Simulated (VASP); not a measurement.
# LiTaO3 (R3c) in VASP: notebook

Runs on LiTaO3. Level: PBE. Tasks: single point.

Program: VASP 6.6.1. These are calculated values, not measurements. Logs are shortened: lines on timing, memory, paths and dates and some standing lists are left out, and cuts for length are marked.

**1. The cell of the first run**

The structure is trigonal, space group R3c (No. 161). Conventional cell: a = 4.976 Å, b = 4.976 Å, c = 13.307 Å, α = 90.00°, β = 90.00°, γ = 120.00°. Li (site symmetry 3) has 6 O at 1.97 to 2.23 Å within 2.6 Å. Ta (site symmetry 3) has 6 O at 1.84 to 2.00 Å within 2.4 Å. O (site symmetry 1) has 2 Ta at 1.84 to 2.00 Å and 2 Li at 1.97 to 2.23 Å within 2.4 Å.

**2. Single point, PBE**

INCAR reads:

```
  PREC = Accurate
  ENCUT = 750
  EDIFF = 1E-6
  ISMEAR = 0
  SIGMA = 0.01
  LREAL = F
  LASPH = T
  NELM = 120
  ALGO = Normal
  ISIF = 2
  LWAVE = F
  LCHARG = F
  GGA = PE
  NBANDS = 43
  GGA_COMPAT = F
```

KPOINTS reads:

```
regular mesh
0
Gamma
  6 6 6
```

POSCAR reads:

```
LiTaO3
1.0
    2.4880661441      1.4364860021      4.4357797408
   -2.4880661441      1.4364860021      4.4357797408
    0.0000000000     -2.8729710387      4.4357797408
Li Ta O
2 2 6
Direct
    0.2808000000      0.2808000000      0.2808000000
    0.7808000000      0.7808000000      0.7808000000
    0.0009000000      0.0009000000      0.0009000000
    0.5009000000      0.5009000000      0.5009000000
    0.1192700000      0.3637000000      0.7264300000
    0.7264300000      0.1192700000      0.3637000000
    0.3637000000      0.7264300000      0.1192700000
    0.2264300000      0.8637000000      0.6192700000
    0.8637000000      0.6192700000      0.2264300000
    0.6192700000      0.2264300000      0.8637000000
```

Potentials or basis: VASP PAW PBE potentials, release 64 (Li_sv, Ta_pv, O).

On the command line:

```sh
> cat potpaw_PBE.64/Li_sv/POTCAR potpaw_PBE.64/Ta_pv/POTCAR potpaw_PBE.64/O/POTCAR > POTCAR
> mpirun -np 1 vasp_std > vasp.out
```

OUTCAR:

```text
PREC = Accurate
   ENCUT = 750
   EDIFF = 1E-6
   ISMEAR = 0
   LREAL = F
   LASPH = T
   NELM = 120
   ISIF = 2
   GGA = PE

 ion  position               nearest neighbor table
   1  0.281  0.281  0.281-  10 1.97   9 1.97   8 1.97   5 2.23   6 2.23   7 2.23   4 2.93   3 2.96
                             3 2.96   3 2.96
   2  0.781  0.781  0.781-   6 1.97   5 1.97   7 1.97   9 2.23  10 2.23   8 2.23   3 2.93   4 2.96
                             4 2.96   4 2.96
   3  0.001  0.001  0.001-   6 1.84   7 1.84   5 1.84   8 2.00  10 2.00   9 2.00   2 2.93   1 2.96
                             1 2.96   1 2.96
   4  0.501  0.501  0.501-  10 1.84   8 1.84   9 1.84   7 2.00   6 2.00   5 2.00   1 2.93   2 2.96
                             2 2.96   2 2.96
   5  0.119  0.364  0.726-   3 1.84   2 1.97   4 2.00   1 2.23
   6  0.726  0.119  0.364-   3 1.84   2 1.97   4 2.00   1 2.23
   7  0.364  0.726  0.119-   3 1.84   2 1.97   4 2.00   1 2.23
   8  0.226  0.864  0.619-   4 1.84   1 1.97   3 2.00   2 2.23
   9  0.864  0.619  0.226-   4 1.84   1 1.97   3 2.00   2 2.23
  10  0.619  0.226  0.864-   4 1.84   1 1.97   3 2.00   2 2.23

  LATTYP: Found a trigonal (rhomboedric) cell.
 ALAT       =     5.2848942355
 COS(alpha) =     0.5567168039

  Lattice vectors:

 A1 = (   2.4880661441,   1.4364860021,   4.4357797408)
 A2 = (  -2.4880661441,   1.4364860021,   4.4357797408)
 A3 = (   0.0000000000,  -2.8729710387,   4.4357797408)

Analysis of symmetry for initial positions (statically):
=====================================================================
 Subroutine PRICEL returns:
 Original cell was already a primitive cell.

 Routine SETGRP: Setting up the symmetry group for a
 trigonal (rhombohedral) supercell.

 Subroutine GETGRP returns: Found  6 space group operations
 (whereof  3 operations were pure point group operations)
 out of a pool of 12 trial point group operations.

The static configuration has the point symmetry C_3 .
 The point group associated with its full space group is C_3v.

Analysis of symmetry for dynamics (positions and initial velocities):
=====================================================================
 Subroutine PRICEL returns:
 Original cell was already a primitive cell.

 Routine SETGRP: Setting up the symmetry group for a
 trigonal (rhombohedral) supercell.

 Subroutine GETGRP returns: Found  6 space group operations
 (whereof  3 operations were pure point group operations)
 out of a pool of 12 trial point group operations.

The dynamic configuration has the point symmetry C_3 .
 The point group associated with its full space group is C_3v.

 Subroutine INISYM returns: Found  6 space group operations
 (whereof  3 operations are pure point group operations),
 and found     1 'primitive' translations

----------------------------------------------------------------------------------------

                                     Primitive cell

  volume of cell :      95.1228

  direct lattice vectors                    reciprocal lattice vectors
     2.488066144  1.436486002  4.435779741     0.200959288  0.116023897  0.075146494
    -2.488066144  1.436486002  4.435779741    -0.200959288  0.116023897  0.075146494
     0.000000000 -2.872971039  4.435779741     0.000000000 -0.232047794  0.075146519

  length of vectors
     5.284894236  5.284894236  5.284893991     0.243912229  0.243912229  0.243912234

  position of ions in fractional coordinates (direct lattice)
     0.280800000  0.280800000  0.280800000
     0.780800000  0.780800000  0.780800000
     0.000900000  0.000900000  0.000900000
     0.500900000  0.500900000  0.500900000
     0.119270000  0.363700000  0.726430000
     0.726430000  0.119270000  0.363700000
     0.363700000  0.726430000  0.119270000
     0.226430000  0.863700000  0.619270000
     0.863700000  0.619270000  0.226430000
     0.619270000  0.226430000  0.863700000

  ion indices of the primitive-cell ions
   primitive index   ion index
                 1           1
                 2           2
                 3           3
                 4           4
                 5           5
                 6           6
                 7           7
                 8           8
                 9           9
                10          10

----------------------------------------------------------------------------------------

 KPOINTS: regular mesh

Automatic generation of k-mesh.
 Grid dimensions read from file:
 generate k-points for:    6    6    6

 Generating k-lattice:

  Cartesian coordinates                     Fractional coordinates (reciprocal lattice)
     0.033493215  0.019337316  0.012524416     0.166666667  0.000000000 -0.000000000
    -0.033493215  0.019337316  0.012524416     0.000000000  0.166666667 -0.000000000
     0.000000000 -0.038674632  0.012524420    -0.000000000 -0.000000000  0.166666667

  Length of vectors
     0.040652038  0.040652038  0.040652039

  Shift w.r.t. Gamma in fractional coordinates (k-lattice)
     0.000000000  0.000000000  0.000000000

 Subroutine IBZKPT returns following result:
 ===========================================

 Found     32 irreducible k-points:

 Following reciprocal coordinates:
            Coordinates               Weight
  0.000000  0.000000  0.000000      1.000000
  0.166667  0.000000  0.000000      6.000000
  0.333333  0.000000  0.000000      6.000000
  0.500000  0.000000  0.000000      3.000000
  0.166667  0.166667  0.000000      6.000000
  0.333333  0.166667  0.000000     12.000000
[... 16 lines left out ...]
  0.500000  0.500000  0.166667      6.000000
 -0.333333  0.500000  0.166667     12.000000
 [... further k-points ...]
   k-points           NKPTS =     32   k-points in BZ     NKDIM =     32   number of bands    NBANDS=     43
   number of dos      NEDOS =    301   number of ions     NIONS =     10
   total plane-waves  NPLWV = 110592
   dimension x,y,z NGX =    48 NGY =   48 NGZ =   48
   dimension x,y,z NGXF=    96 NGYF=   96 NGZF=   96
   ions per type =               2   2   6
   NGX,Y,Z   is equivalent  to a cutoff of  15.10, 15.10, 15.10 a.u.
   NGXF,Y,Z  is equivalent  to a cutoff of  30.20, 30.20, 30.20 a.u.
 SYSTEM =  unknown system
   PREC   = accura    normal or accurate (medium, high low for compatibility)
   ISTART =      0    job   : 0-new  1-cont  2-samecut
   ICHARG =      2    charge: 1-file 2-atom 10-const
   ISPIN  =      1    spin polarized calculation?
   LNONCOLLINEAR =      F non collinear calculations
   LSORBIT =      F    spin-orbit coupling
   LASPH  =      T    aspherical Exc in radial PAW
   ENCUT  =  750.0 eV  55.12 Ry    7.42 a.u.  11.80 11.80 11.80*2*pi/ulx,y,z
   NELM   =    120;   NELMIN=  2; NELMDL= -5     # of ELM steps
   EDIFF  = 0.1E-05   stopping-criterion for ELM
   LREAL  =      F    real-space projection
   EDIFFG = 0.1E-04   stopping-criterion for IOM
   NSW    =      0    number of steps for IOM
   IBRION =     -1    ionic relax: 0-MD 1-quasi-New 2-CG
   NFREE  =      0    steps in history (QN), initial steepest desc. (CG)
   ISIF   =      2    stress and relaxation
   ISYM   =      2    0-nonsym 1-usesym 2-fastsym
   POTIM  = 0.5000    time-step for ionic-motion
   TEBEG  =    0.0;   TEEND  =   0.0 temperature during run
   PSTRESS=    0.0 pullay stress
   NELECT =      64.0000    total number of electrons
   NUPDOWN=      -1.0000    fix difference up-down
   EMIN   =  10.00;   EMAX   =-10.00  energy-range for DOS
   EFERMI =   0.00;   METHOD = LEGACY
   ISMEAR =     0;   SIGMA  =   0.01  broadening in eV -4-tet -1-fermi 0-gaus
   EFERMI_NEDOS =   21; number of points for ismear=-14 and -15
   IALGO  =     38    algorithm
   IMIX   =      4    mixing-type and parameters
     AMIX     =   0.40;   BMIX     =  1.00
     AMIX_MAG =   1.60;   BMIX_MAG =  1.00
  volume/ion in A,a.u.               =       9.51        64.19
  Fermi-wavevector in a.u.,A,eV,Ry     =   1.434520  2.710850 27.998725  2.057848
  Thomas-Fermi vector in A             =   2.553920
   LORBIT       =      0    0 simple, 1 ext, 2 COOP (PROOUT), +10 PAW based schemes
   GGA     = PE    functional components
   LHFCALC =     F    Hartree Fock is set to
   AEXX    =    0.0000 exact exchange contribution
   IVDW    =     0    specifies the selected vdW correction
   LEPSILON=     F    determine dielectric tensor
   LRPA    =     F    only Hartree local field effects (RPA)
 non-spin polarized calculation
 Gauss-broadening in eV      SIGMA  =   0.01
  energy-cutoff  :      750.00
  volume of cell :       95.12
 maximum number of plane-waves:      4454
   NGX = 23   NGY = 23   NGZ = 23

 number of electron      63.9999997 magnetization

 Free energy of the ion-electron system (eV)
  ---------------------------------------------------
  ext. energy  EPLUGINS =         0.00000000
  ---------------------------------------------------
  free energy    TOTEN  =       -83.00236529 eV

  energy without entropy =      -83.00236529  energy(sigma->0) =      -83.00236529

 E-fermi :   2.7295     XC(G=0): -11.3998

 val. band max:        2.5506274401   @ k =   0.1667   0.1667   0.1667
 cond. band min:       6.8829758508   @ k =   0.0000   0.0000   0.0000
 fundamental gap:      4.3323484107
 Fermi energy:         2.7294770386

 k-point     1 :       0.0000    0.0000    0.0000
  band No.  band energies     occupation
      1     -39.9698      2.00000
      2     -39.9651      2.00000
      3     -30.7189      2.00000
      4     -30.7189      2.00000
      5     -30.6760      2.00000
      6     -30.5337      2.00000
[... 35 lines left out ...]
     42      13.4935      0.00000
     43      15.3222      0.00000

 k-point     2 :       0.1667    0.0000    0.0000
  band No.  band energies     occupation
      1     -39.9696      2.00000
      2     -39.9654      2.00000
      3     -30.7087      2.00000
      4     -30.7071      2.00000
      5     -30.6612      2.00000
      6     -30.5478      2.00000
[... 35 lines left out ...]
     42      13.7786      0.00000
     43      15.0910      0.00000

 k-point     3 :       0.3333    0.0000    0.0000
  band No.  band energies     occupation
      1     -39.9688      2.00000
      2     -39.9663      2.00000
      3     -30.6787      2.00000
      4     -30.6746      2.00000
      5     -30.6211      2.00000
      6     -30.5853      2.00000
[... 35 lines left out ...]
     42      14.1847      0.00000
     43      14.9492      0.00000

 k-point     4 :       0.5000    0.0000    0.0000
  band No.  band energies     occupation
      1     -39.9676      2.00000
      2     -39.9676      2.00000
      3     -30.6338      2.00000
      4     -30.6338      2.00000
      5     -30.6289      2.00000
      6     -30.6289      2.00000
[... 863 lines left out ...]
     42      14.1094      0.00000
     43      14.3027      0.00000

 k-point    23 :       0.5000    0.5000    0.1667
  band No.  band energies     occupation
      1     -39.9684      2.00000
      2     -39.9669      2.00000
      3     -30.7189      2.00000
      4     -30.7156      2.00000
      5     -30.6918      2.00000
      6     -30.5379      2.00000
[... 35 lines left out ...]
     42      13.7380      0.00000
     43      13.7899      0.00000

 k-point    24 :      -0.3333    0.5000    0.1667
  band No.  band energies     occupation
      1     -39.9681      2.00000
      2     -39.9672      2.00000
      3     -30.7296      2.00000
      4     -30.7254      2.00000
      5     -30.6634      2.00000
      6     -30.5627      2.00000
[... 35 lines left out ...]
     42      13.6053      0.00000
     43      14.2197      0.00000

 [... further k-points ...]
[... 5 lines left out ...]
  --------------------------------------------------------------------------------------
  -------------------------------------------------------------------------------------
  Total       22.9388628     22.9388635     21.4182047      0.0000000      0.0000016      0.0000000
  in kB      386.3652154    386.3652274    360.7523768      0.0000000      0.0000262      0.0000000
  external PRESSURE =     377.8276065 kB  Pullay stress =       0.0000000 kB

 VOLUME and BASIS-vectors are now :
 -----------------------------------------------------------------------------
  energy-cutoff  :      750.00
  volume of cell :       95.12
      direct lattice vectors                 reciprocal lattice vectors
     2.488066144  1.436486002  4.435779741     0.200959288  0.116023897  0.075146494
    -2.488066144  1.436486002  4.435779741    -0.200959288  0.116023897  0.075146494
     0.000000000 -2.872971039  4.435779741     0.000000000 -0.232047794  0.075146519

 POSITION                                       TOTAL-FORCE (eV/Angst)
 -----------------------------------------------------------------------------------
      0.00000      0.00000      3.73670        -0.000000      0.000000      0.076151
      0.00000      0.00000     10.39037        -0.000000      0.000000      0.076151
      0.00000      0.00000      0.01198        -0.000000     -0.000000     -0.988114
      0.00000      0.00000      6.66565        -0.000000     -0.000000     -0.988114
     -0.60816     -1.39323      5.36463        -1.414165      1.029762      0.303988
      1.51065      0.16994      5.36463        -0.184718     -1.739584      0.303988
     -0.90250      1.22330      5.36463         1.598883      0.709822      0.303988
     -1.58557     -0.21319      7.58252        -1.598883      0.709822      0.303988
      0.60816      1.47974      7.58252         1.414165      1.029762      0.303988
      0.97741     -1.26655      7.58252         0.184718     -1.739584      0.303988
 -----------------------------------------------------------------------------------
    total drift:                               -0.000000     -0.000005     -0.000268

  FREE ENERGIE OF THE ION-ELECTRON SYSTEM (eV)
  ---------------------------------------------------
  free  energy   TOTEN  =       -83.0023652913 eV

  energy  without entropy=      -83.0023652913  energy(sigma->0) =      -83.00236529
```

It took 5.5 min on 1 thread of Oxide Virtual Turin-like, shared host; peak memory 0.4 GiB.

Results:

```
Free energy            : -83.0024 eV
Pressure               : 37.8 GPa
Largest force          : 1.776 eV/Å
Band gap on the k mesh : 4.33 eV (least direct gap 4.36 eV)
```

Forces in eV/Å, atoms in the order of the input:
```
Li   0.000  0.000  0.076
Li   0.000  0.000  0.076
Ta   0.000  0.000 -0.988
Ta   0.000  0.000 -0.988
O   -1.414  1.030  0.304
O   -0.185 -1.740  0.304
O    1.599  0.710  0.304
O   -1.599  0.710  0.304
O    1.414  1.030  0.304
O    0.185 -1.740  0.304
```

Caveat: the cell stands under pressure; spin-orbit coupling is left out, which moves the levels of the heavy elements; forces of over 1 eV/Å act on the atoms, so gaps and moduli don't describe the material at rest. A k mesh can miss the band edges.

**3. Single point, PBE**

This run uses another cell than the first one, of 9.78 Å³/atom.

INCAR reads:

```
PREC = Accurate
ENCUT = 750
EDIFF = 1E-6
ISMEAR = 0
SIGMA = 0.01
LREAL = F
LASPH = T
NELM = 120
ALGO = Normal
ISIF = 2
LWAVE = F
LCHARG = F
GGA = PE
NBANDS = 43
GGA_COMPAT = F
```

KPOINTS is that of step 2.

Changes to POSCAR since step 2:

```diff
@@ -2,5 +2,5 @@
 1.0
-    2.4880661441      1.4364860021      4.4357797408
-   -2.4880661441      1.4364860021      4.4357797408
-    0.0000000000     -2.8729710387      4.4357797408
+    2.5108937141      1.4496655089      4.4764772411
+   -2.5108937141      1.4496655089      4.4764772411
+    0.0000000000     -2.8993300435      4.4764772411
 Li Ta O
```

Potentials or basis: VASP PAW PBE potentials, release 64 (Li_sv, Ta_pv, O).

On the command line:

```sh
> cat potpaw_PBE.64/Li_sv/POTCAR potpaw_PBE.64/Ta_pv/POTCAR potpaw_PBE.64/O/POTCAR > POTCAR
> mpirun -np 1 vasp_std > vasp.out
```

Wall time 5.5 min (1 thread of Oxide Virtual Turin-like, shared host); peak memory 0.4 GiB.

Results (log left out):

* Free energy: -83.5502 eV
* Pressure: 28.1 GPa
* Largest force: 1.346 eV/Å
* Band gap on the k mesh: 4.21 eV (least direct gap 4.24 eV)

Forces on the atoms (eV/Å):
```
Li   0.000  0.000  0.068
Li   0.000  0.000  0.068
Ta   0.000  0.000 -0.793
Ta   0.000  0.000 -0.793
O   -1.072  0.778  0.242
O   -0.137 -1.317  0.242
O    1.210  0.540  0.242
O   -1.210  0.540  0.242
O    1.072  0.778  0.242
O    0.137 -1.317  0.242
```

Stress tensor (GPa, compression positive):
```
28.75  0.00  0.00
 0.00 28.75  0.00
 0.00  0.00 26.92
```

Levels at points of the mesh, in eV from the valence-band top:
| k point | band 29 | band 30 | band 31 | band 32 | band 33 | band 34 | band 35 | band 36 |
| --- | --- | --- | --- | --- | --- | --- | --- | --- |
| (0.00, 0.00, 0.00) | -0.52 | -0.36 | -0.03 | -0.03 | 4.21 | 4.21 | 4.60 | 6.54 |
| (0.50, 0.00, 0.00) | -0.36 | -0.36 | -0.27 | -0.27 | 5.08 | 5.08 | 5.83 | 5.83 |
| (0.50, 0.50, 0.00) | -0.74 | -0.62 | -0.41 | -0.29 | 4.29 | 4.99 | 5.69 | 5.74 |
| (0.50, 0.50, 0.50) | -0.34 | -0.34 | -0.34 | -0.34 | 5.73 | 5.73 | 6.08 | 6.08 |

Caveat: the cell stands under pressure; spin-orbit coupling is left out, which moves the levels of the heavy elements; forces of over 1 eV/Å act on the atoms, so gaps and moduli don't describe the material at rest. A k mesh can miss the band edges.

**4. Single point, PBE**

This run uses another cell than the first one, of 10.04 Å³/atom.

INCAR reads:

```
SYSTEM = LiTaO3
ALGO = Normal
EDIFF = 1E-6
ENCUT = 750
GGA = PE
GGA_COMPAT = .FALSE.
ISIF = 2
ISMEAR = 0
LASPH = .TRUE.
LCHARG = .FALSE.
LREAL = .FALSE.
LWAVE = .FALSE.
NBANDS = 43
NELM = 120
PREC = Accurate
SIGMA = 0.01
```

KPOINTS reads:

```
k-points
0
G
  6 6 6
  0 0 0
```

Changes to POSCAR since step 3:

```diff
@@ -2,5 +2,5 @@
 1.0
-    2.5108937141      1.4496655089      4.4764772411
-   -2.5108937141      1.4496655089      4.4764772411
-    0.0000000000     -2.8993300435      4.4764772411
+    2.5333135943      1.4626096359      4.5164479029
+   -2.5333135943      1.4626096359      4.5164479029
+    0.0000000000     -2.9252182887      4.5164479029
 Li Ta O
```

On the command line:

```sh
> cat potpaw_PBE.64/Li_sv/POTCAR potpaw_PBE.64/Ta_pv/POTCAR potpaw_PBE.64/O/POTCAR > POTCAR
> mpirun -np 1 vasp_std > vasp.out
```

It took 6.4 min on 1 thread of Oxide Virtual Turin-like, shared host; peak memory 0.41 GiB.

The run converged. Its results:

```yaml
Free_energy: -83.9488 eV
Pressure: 19.7 GPa
Largest_force: 0.958 eV/Å
Band_gap_on_the_k_mesh: 4.10 eV (least direct gap 4.12 eV)
```

Forces on the atoms (eV/Å):
```
Li   0.000  0.000  0.060
Li   0.000  0.000  0.060
Ta   0.000  0.000 -0.606
Ta   0.000  0.000 -0.606
O   -0.764  0.548  0.182
O   -0.092 -0.936  0.182
O    0.857  0.388  0.182
O   -0.857  0.388  0.182
O    0.764  0.548  0.182
O    0.092 -0.936  0.182
```

Stress tensor (GPa, compression positive):
```
20.08  0.00  0.00
 0.00 20.08  0.00
 0.00  0.00 18.89
```

Levels at points of the mesh, in eV from the valence-band top:
| k point | band 30 | band 31 | band 32 | band 33 | band 34 | band 35 |
| --- | --- | --- | --- | --- | --- | --- |
| (0.00, 0.00, 0.00) | -0.37 | -0.03 | -0.03 | 4.10 | 4.10 | 4.47 |
| (0.50, 0.00, 0.00) | -0.36 | -0.26 | -0.26 | 4.94 | 4.94 | 5.66 |
| (0.50, 0.50, 0.00) | -0.61 | -0.43 | -0.28 | 4.17 | 4.85 | 5.51 |
| (0.50, 0.50, 0.50) | -0.32 | -0.32 | -0.32 | 5.56 | 5.56 | 5.89 |

Caveat: the cell stands under pressure; spin-orbit coupling is left out, which moves the levels of the heavy elements.

**5. Summary**

```csv
cell,gap on the mesh (eV),pressure (GPa),largest force (eV/Å)
"a = 5.285 Å, angles 56.2°, 10 atoms",4.33,37.8,1.78
"a = 5.333 Å, angles 56.2°, 10 atoms",4.21,28.1,1.35
"a = 5.381 Å, angles 56.2°, 10 atoms",4.10,19.7,0.96
```

Alike in all rows: task single point; level PBE; potentials or basis VASP PAW PBE potentials, release 64 (Li_sv, Ta_pv, O); no spin polarisation; k mesh 6 × 6 × 6; cutoff (eV) 750; smearing gaussian 0.01 eV.

Caveats: the cell stands under pressure; spin-orbit coupling is left out, which moves the levels of the heavy elements; forces of over 1 eV/Å act on the atoms, so gaps and moduli don't describe the material at rest (at least some runs).

Total energies depend on the potentials used, so only differences within one code and one set of settings carry meaning.
